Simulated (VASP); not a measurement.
# HfOs3 (Pm-3m) in VASP: relaxation of cell and atoms with PBE

Aim: the relaxation of cell and atoms of HfOs3 with PBE.

Everything below comes from runs of VASP 6.6.1. Logs are shortened: lines on timing, memory, paths and dates and some standing lists are left out, and cuts for length are marked.

### Step 1. The cell of the first run

Symmetry: Pm-3m, No. 221, cubic system. The conventional cell has a = 4.850 Å, b = 4.850 Å, c = 4.850 Å, α = 90.00°, β = 90.00°, γ = 90.00°. Within 3.2 Å of Hf (site symmetry m-3m) lie 6 Os at 2.42 Å. Os (site symmetry 4/mmm) has 2 Hf at 2.42 Å within 3.2 Å.

### Step 2. Relaxation of cell and atoms, PBE

Contents of INCAR:

```
SYSTEM = HfOs3
PREC = Accurate
ENCUT = 600
EDIFF = 1E-7
ISMEAR = -1
SIGMA = 0.1
LREAL = .FALSE.
LASPH = .TRUE.
NELM = 120
ALGO = Normal
ISIF = 3
LWAVE = .FALSE.
LCHARG = .FALSE.
GGA = PE
IBRION = 2
NSW = 80
EDIFFG = -0.03
GGA_COMPAT = .FALSE.
NELMIN = 4
```

Contents of KPOINTS:

```
regular mesh
0
G
  5 5 5
  0 0 0
```

Contents of POSCAR:

```
HfOs3
1.0
    4.8496667167      0.0000000000      0.0000000000
    0.0000000000      4.8496667167      0.0000000000
    0.0000000000      0.0000000000      4.8496667167
Hf Os
1 3
Direct
    0.0000000000      0.0000000000      0.0000000000
    0.5000000000      0.0000000000      0.0000000000
    0.0000000000      0.0000000000      0.5000000000
    0.0000000000      0.5000000000      0.0000000000
```

Potentials or basis: VASP PAW PBE potentials, release 64 (Hf_pv, Os).

On the command line:

```bash
cat potpaw_PBE.64/Hf_pv/POTCAR potpaw_PBE.64/Os/POTCAR > POTCAR
mpirun -np 1 vasp_std > vasp.out
```

OUTCAR:

```text
SYSTEM = HfOs3
   PREC = Accurate
   ENCUT = 600
   EDIFF = 1E-7
   ISMEAR = -1
   LREAL = .FALSE.
   LASPH = .TRUE.
   NELM = 120
   ISIF = 3
   GGA = PE
   IBRION = 2
   NSW = 80
   EDIFFG = -0.03
   NELMIN = 4

 ion  position               nearest neighbor table
   1  0.000  0.000  0.000-   2 2.42   3 2.42   4 2.42   3 2.42   4 2.42   2 2.42
   2  0.500  0.000  0.000-   1 2.42   1 2.42
   3  0.000  0.000  0.500-   1 2.42   1 2.42
   4  0.000  0.500  0.000-   1 2.42   1 2.42

  LATTYP: Found a simple cubic cell.
 ALAT       =     4.8496667167

  Lattice vectors:

 A1 = (   4.8496667167,   0.0000000000,   0.0000000000)
 A2 = (   0.0000000000,   4.8496667167,   0.0000000000)
 A3 = (   0.0000000000,   0.0000000000,   4.8496667167)

Analysis of symmetry for initial positions (statically):
=====================================================================
 Subroutine PRICEL returns:
 Original cell was already a primitive cell.

 Routine SETGRP: Setting up the symmetry group for a
 simple cubic supercell.

 Subroutine GETGRP returns: Found 48 space group operations
 (whereof 48 operations were pure point group operations)
 out of a pool of 48 trial point group operations.

The static configuration has the point symmetry O_h .

Analysis of symmetry for dynamics (positions and initial velocities):
=====================================================================
 Subroutine PRICEL returns:
 Original cell was already a primitive cell.

 Routine SETGRP: Setting up the symmetry group for a
 simple cubic supercell.

 Subroutine GETGRP returns: Found 48 space group operations
 (whereof 48 operations were pure point group operations)
 out of a pool of 48 trial point group operations.

The dynamic configuration has the point symmetry O_h .

 Subroutine INISYM returns: Found 48 space group operations
 (whereof 48 operations are pure point group operations),
 and found     1 'primitive' translations

----------------------------------------------------------------------------------------

                                     Primitive cell

  volume of cell :     114.0606

  direct lattice vectors                    reciprocal lattice vectors
     4.849666717  0.000000000  0.000000000     0.206199737  0.000000000  0.000000000
     0.000000000  4.849666717  0.000000000     0.000000000  0.206199737  0.000000000
     0.000000000  0.000000000  4.849666717     0.000000000  0.000000000  0.206199737

  length of vectors
     4.849666717  4.849666717  4.849666717     0.206199737  0.206199737  0.206199737

  position of ions in fractional coordinates (direct lattice)
     0.000000000  0.000000000  0.000000000
     0.500000000  0.000000000  0.000000000
     0.000000000  0.000000000  0.500000000
     0.000000000  0.500000000  0.000000000

  ion indices of the primitive-cell ions
   primitive index   ion index
                 1           1
                 2           2
                 3           3
                 4           4

----------------------------------------------------------------------------------------

 KPOINTS: regular mesh

Automatic generation of k-mesh.
 Grid dimensions read from file:
 generate k-points for:    5    5    5

 Generating k-lattice:

  Cartesian coordinates                     Fractional coordinates (reciprocal lattice)
     0.041239947  0.000000000  0.000000000     0.200000000  0.000000000  0.000000000
     0.000000000  0.041239947  0.000000000     0.000000000  0.200000000  0.000000000
     0.000000000  0.000000000  0.041239947     0.000000000  0.000000000  0.200000000

  Length of vectors
     0.041239947  0.041239947  0.041239947

  Shift w.r.t. Gamma in fractional coordinates (k-lattice)
     0.000000000  0.000000000  0.000000000

 Subroutine IBZKPT returns following result:
 ===========================================

 Found     10 irreducible k-points:

 Following reciprocal coordinates:
            Coordinates               Weight
  0.000000  0.000000  0.000000      1.000000
  0.200000  0.000000  0.000000      6.000000
  0.400000  0.000000  0.000000      6.000000
  0.200000  0.200000  0.000000     12.000000
  0.400000  0.200000  0.000000     24.000000
  0.400000  0.400000  0.000000     12.000000
  0.200000  0.200000  0.200000      8.000000
  0.400000  0.200000  0.200000     24.000000
  0.400000  0.400000  0.200000     24.000000
  0.400000  0.400000  0.400000      8.000000
   k-points           NKPTS =     10   k-points in BZ     NKDIM =     10   number of bands    NBANDS=     21
   number of dos      NEDOS =    301   number of ions     NIONS =      4
   total plane-waves  NPLWV =  64000
   dimension x,y,z NGX =    40 NGY =   40 NGZ =   40
   dimension x,y,z NGXF=    80 NGYF=   80 NGZF=   80
   ions per type =               1   3
   NGX,Y,Z   is equivalent  to a cutoff of  13.71, 13.71, 13.71 a.u.
   NGXF,Y,Z  is equivalent  to a cutoff of  27.42, 27.42, 27.42 a.u.
 SYSTEM =  HfOs3
   PREC   = accura    normal or accurate (medium, high low for compatibility)
   ISTART =      0    job   : 0-new  1-cont  2-samecut
   ICHARG =      2    charge: 1-file 2-atom 10-const
   ISPIN  =      1    spin polarized calculation?
   LNONCOLLINEAR =      F non collinear calculations
   LSORBIT =      F    spin-orbit coupling
   LASPH  =      T    aspherical Exc in radial PAW
   ENCUT  =  600.0 eV  44.10 Ry    6.64 a.u.   9.69  9.69  9.69*2*pi/ulx,y,z
   NELM   =    120;   NELMIN=  4; NELMDL= -5     # of ELM steps
   EDIFF  = 0.1E-06   stopping-criterion for ELM
   LREAL  =      F    real-space projection
   EDIFFG = -.3E-01   stopping-criterion for IOM
   NSW    =     80    number of steps for IOM
   IBRION =      2    ionic relax: 0-MD 1-quasi-New 2-CG
   NFREE  =      1    steps in history (QN), initial steepest desc. (CG)
   ISIF   =      3    stress and relaxation
   ISYM   =      2    0-nonsym 1-usesym 2-fastsym
   POTIM  = 0.5000    time-step for ionic-motion
   TEBEG  =    0.0;   TEEND  =   0.0 temperature during run
   PSTRESS=    0.0 pullay stress
   NELECT =      34.0000    total number of electrons
   NUPDOWN=      -1.0000    fix difference up-down
   EMIN   =  10.00;   EMAX   =-10.00  energy-range for DOS
   EFERMI =   0.00;   METHOD = LEGACY
   ISMEAR =    -1;   SIGMA  =   0.10  broadening in eV -4-tet -1-fermi 0-gaus
   EFERMI_NEDOS =   21; number of points for ismear=-14 and -15
   IALGO  =     38    algorithm
   IMIX   =      4    mixing-type and parameters
     AMIX     =   0.40;   BMIX     =  1.00
     AMIX_MAG =   1.60;   BMIX_MAG =  1.00
  volume/ion in A,a.u.               =      28.52       192.43
  Fermi-wavevector in a.u.,A,eV,Ry     =   1.093593  2.066592 16.271842  1.195947
  Thomas-Fermi vector in A             =   2.229882
   LORBIT       =      0    0 simple, 1 ext, 2 COOP (PROOUT), +10 PAW based schemes
   GGA     = PE    functional components
   LHFCALC =     F    Hartree Fock is set to
   AEXX    =    0.0000 exact exchange contribution
   IVDW    =     0    specifies the selected vdW correction
   LEPSILON=     F    determine dielectric tensor
   LRPA    =     F    only Hartree local field effects (RPA)
 conjugate gradient relaxation of ions
 non-spin polarized calculation
  energy-cutoff  :      600.00
  volume of cell :      114.06
 maximum number of plane-waves:      3819
 NGX is ok and might be reduce to    40

--------------------------------------- Ionic step        1  -------------------------------------------

 number of electron      33.9999999 magnetization

 Free energy of the ion-electron system (eV)
  ---------------------------------------------------
  ext. energy  EPLUGINS =         0.00000000
  ---------------------------------------------------
  free energy    TOTEN  =       -30.19355877 eV

  energy without entropy =      -29.86585476  energy(sigma->0) =      -30.02970677

------------------------ aborting loop because EDIFF is reached ----------------------------------------

  FORCE on cell =-STRESS in cart. coord.  units (eV):
  Direction    XX          YY          ZZ          XY          YZ          ZX
  --------------------------------------------------------------------------------------
  -------------------------------------------------------------------------------------
  Total       -0.1554589     -0.1554589     -0.1554589      0.0000000      0.0000000      0.0000000
  in kB       -2.1836873     -2.1836873     -2.1836873      0.0000000      0.0000000      0.0000000
  external PRESSURE =      -2.1836873 kB  Pullay stress =       0.0000000 kB

 VOLUME and BASIS-vectors are now :
 -----------------------------------------------------------------------------
  energy-cutoff  :      600.00
  volume of cell :      114.06
      direct lattice vectors                 reciprocal lattice vectors
     4.849666717  0.000000000  0.000000000     0.206199737  0.000000000  0.000000000
     0.000000000  4.849666717  0.000000000     0.000000000  0.206199737  0.000000000
     0.000000000  0.000000000  4.849666717     0.000000000  0.000000000  0.206199737
[... 39 lines left out ...]
 POSITION                                       TOTAL-FORCE (eV/Angst)
 -----------------------------------------------------------------------------------
      0.00000      0.00000      0.00000        -0.000000      0.000000      0.000000
      2.42029      0.00000      0.00000         0.000000      0.000000      0.000000
     -0.00000      0.00000      2.42029        -0.000000      0.000000      0.000000
      0.00000      2.42029      0.00000        -0.000000     -0.000000      0.000000
 -----------------------------------------------------------------------------------
    total drift:                               -0.000000     -0.000000     -0.000000

  FREE ENERGIE OF THE ION-ELECTRON SYSTEM (eV)
  ---------------------------------------------------
  free  energy   TOTEN  =       -30.1935038194 eV

  energy  without entropy=      -29.8679459835  energy(sigma->0) =      -30.03072490

--------------------------------------- Ionic step        3  -------------------------------------------

 number of electron      33.9999999 magnetization

 Free energy of the ion-electron system (eV)
  ---------------------------------------------------
  ext. energy  EPLUGINS =         0.00000000
  ---------------------------------------------------
  free energy    TOTEN  =       -30.19376658 eV

  energy without entropy =      -29.86708337  energy(sigma->0) =      -30.03042498

 E-fermi :   1.3876     XC(G=0):  -9.5608

 val. band max:        1.3611385352   @ k =   0.4000   0.2000   0.2000
 cond. band min:       1.4153766142   @ k =   0.4000   0.2000   0.0000
 fundamental gap:      0.0542380790
 Fermi energy:         1.3876457081

 k-point     1 :       0.0000    0.0000    0.0000
  band No.  band energies     occupation
      1     -27.7643      2.00000
      2     -27.7643      2.00000
      3     -27.7643      2.00000
      4      -4.4648      2.00000
      5      -2.5365      2.00000
      6      -2.5365      2.00000
[... 13 lines left out ...]
     20       3.9899      0.00000
     21       3.9899      0.00000
[... 236 lines left out ...]
 POSITION                                       TOTAL-FORCE (eV/Angst)
 -----------------------------------------------------------------------------------
      0.00000      0.00000      0.00000        -0.000000      0.000000      0.000000
      2.42268      0.00000      0.00000        -0.000000      0.000000      0.000000
     -0.00000      0.00000      2.42268         0.000000      0.000000      0.000000
      0.00000      2.42268      0.00000         0.000000     -0.000000      0.000000
 -----------------------------------------------------------------------------------
    total drift:                                0.000000     -0.000000     -0.000000

  FREE ENERGIE OF THE ION-ELECTRON SYSTEM (eV)
  ---------------------------------------------------
  free  energy   TOTEN  =       -30.1937665789 eV

  energy  without entropy=      -29.8670833742  energy(sigma->0) =      -30.03042498

 reached required accuracy - stopping structural energy minimisation
```

Wall time 83 s (1 thread of Intel Xeon 8481C, shared host); peak memory 0.26 GiB.

Results:

- Free energy: -30.1938 eV
- Relaxed volume: 28.44 Å³/atom
- Relaxed cell: a = 4.845 Å, b = 4.845 Å, c = 4.845 Å, α = 90.00°, β = 90.00°, γ = 90.00°
- Space group after relaxing (to 0.1 Å): Pm-3m (No. 221)
- Energy gained by relaxing: 0.1 meV/atom
- Ionic steps: 3
- Pressure after relaxing: 0.0 GPa
- Band gap on the k mesh: zero (bands 17 and 18 overlap by 0.82 eV)

Step by step:
| step | energy change (eV) | largest force (eV/Å) | pressure (GPa) | volume (Å³) |
| --- | --- | --- | --- | --- |
| 1 | 0.0000 | 0.0000 | -0.22 | 114.06 |
| 2 | 0.0001 | 0.0000 | 0.25 | 113.42 |
| 3 | -0.0002 | 0.0000 | 0.00 | 113.76 |

Final structure:
```
Hf Os
1.0
     4.84535    0.00000    0.00000
     0.00000    4.84535    0.00000
     0.00000    0.00000    4.84535
Hf Os
1 3
Direct
  0.00000 0.00000 0.00000
  0.50000 0.00000 0.00000
  0.00000 0.00000 0.50000
  0.00000 0.50000 0.00000
```

Caveat: spin-orbit coupling is left out, which moves the levels of the heavy elements.

The gap in the log of VASP goes by the Fermi energy; the results here count the filled bands.